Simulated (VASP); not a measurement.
The system is Be3Cd2O3.

```
Be Cd O
1.0
     2.77877    0.00000    0.00000
    -1.38938    2.40649    0.00000
     0.00000    0.00000   17.52940
Be Cd O
3 2 3
Direct
  0.00000 0.00000 0.34042
  0.33333 0.66667 0.18625
  0.00000 0.00000 0.03172
  0.00000 0.00000 0.59648
  0.66667 0.33333 0.78363
  0.00000 0.00000 0.18620
  0.33333 0.66667 0.03040
  0.33333 0.66667 0.34180
```

- Program: VASP 6.6.1
- Task: relaxation of shape and atoms at fixed volume
- Functional: PBE
- Potentials or basis: VASP PAW PBE potentials, release 64 (Be, Cd, O)
- Cutoff: 600 eV
- k mesh: 12 × 12 × 2
- Occupations: gaussian, width 0.1 eV
- Spin: no spin polarisation

At the start: pressure -2.6 GPa; volume 14.65 Å³/atom.

Where does the relaxation end?

Over 13 steps the energy falls by 2.8 meV/atom; space group P3m1 (No. 156, to 0.1 Å) before and after.

The path:
```tsv
step	energy change (eV)	largest force (eV/Å)	pressure (GPa)	volume (Å³)
1	0.0000	0.0324	-2.63	117.22
2	-0.0156	0.0350	-1.54	117.22
3	-0.0201	0.0474	-0.59	117.22
4	-0.0202	0.0481	-0.54	117.22
5	-0.0205	0.0450	-0.52	117.22
6	-0.0208	0.0565	-0.48	117.22
7	-0.0210	0.0541	-0.47	117.22
8	-0.0214	0.0464	-0.44	117.22
9	-0.0221	0.0309	-0.39	117.22
10	-0.0222	0.0159	-0.27	117.22
11	-0.0223	0.0123	-0.32	117.22
12	-0.0223	0.0116	-0.32	117.22
13	-0.0224	0.0066	-0.31	117.22
```

Final structure:
```
Be Cd O
1.0
     2.75363    0.00000    0.00000
    -1.37681    2.38471    0.00000
     0.00000    0.00000   17.85097
Be Cd O
3 2 3
Direct
  0.00000 0.00000 0.34006
  0.33333 0.66667 0.18623
  0.00000 0.00000 0.03210
  0.00000 0.00000 0.59892
  0.66667 0.33333 0.78121
  0.00000 0.00000 0.18621
  0.33333 0.66667 0.03099
  0.33333 0.66667 0.34120
```

The PBE cell relaxation behind this (8 atoms in its input) needed 29 min on one MPI rank of virtual AMD Turin. The command was `mpirun -np 1 vasp_std > vasp.out`. The host was shared with other jobs, which can slow a run.
